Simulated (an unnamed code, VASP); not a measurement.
**MgSn2O3: VASP beside the unnamed code**

```xyz
6
Lattice="3.5159 0.0000 0.0000 0.0000 3.5159 0.0000 0.0000 0.0000 9.0234" Properties=species:S:1:pos:R:3 pbc="T T T"
Mg    0.0000    0.0000    4.5117
Sn    0.0000    1.7580    1.2769
Sn    1.7580    0.0000    7.7466
O     1.7580    1.7580    0.0000
O     0.0000    0.0000    0.0000
O     1.7580    1.7580    4.5117
```

Change from the starting cell: species swapped into the Li3MnAs2 type (P-4m2, No. 115).

Alike in both runs: functional PBE; k mesh 6 × 6 × 2; occupations gaussian, width 0.1 eV; no spin polarisation.

The unnamed code relaxed the structure, and its values are those at the end. VASP's run is a single point on that final structure, the one shown.

|  | VASP | unnamed code |
| --- | --- | --- |
| version | VASP 6.6.1 | unnamed code |
| potentials or method | VASP PAW PBE potentials, release 64 (Mg, Sn_d, O) | scalar-relativistic, plane waves, PAW |
| plane-wave cutoff (eV) | 520 | 420 |
| valence electrons in the cell | 48 | 56 |

The unnamed code gave:

| Property | Result |
| --- | --- |
| gap on the k mesh at the Fermi level (eV) | 0.86 |
| least direct gap on the mesh (eV) | 0.86 |
| pressure (GPa) | 0.0 |
| rms of the force components (eV/Å) | 0.003 |

Problem. What did VASP give for the same quantities?

Solution. gap on the k mesh at the Fermi level (eV): 0.84; least direct gap on the mesh (eV): 0.84; pressure (GPa): 0.1; rms of the force components (eV/Å): 0.030.

The functional is the same, so the differences come from potentials, cutoffs and numerics. VASP's potentials hold 48 valence electrons a cell and the unnamed code's 56, so a difference there can come from the potentials and not from the codes.

Cost of the runs:

|  | VASP | unnamed code |
| --- | --- | --- |
| wall time | not given | 16 s |
| run on | 1 core | 1 thread |
| processor | AMD EPYC 9R45 (Zen 5) | Arm Neoverse V1 |
| launch command | `mpirun -np 1 vasp_std > vasp.out` | `dft run input.yaml --threads 1 --pin off --max-ram 2560MiB --backend cpu --events-out ev --progress --plain --runs-dir out` |

Each time is that of a single run on a shared host, so it is rough. The unnamed code's time covers its whole relaxation, of 2 steps. The unnamed code was a development build. These times show the scale of the cost.
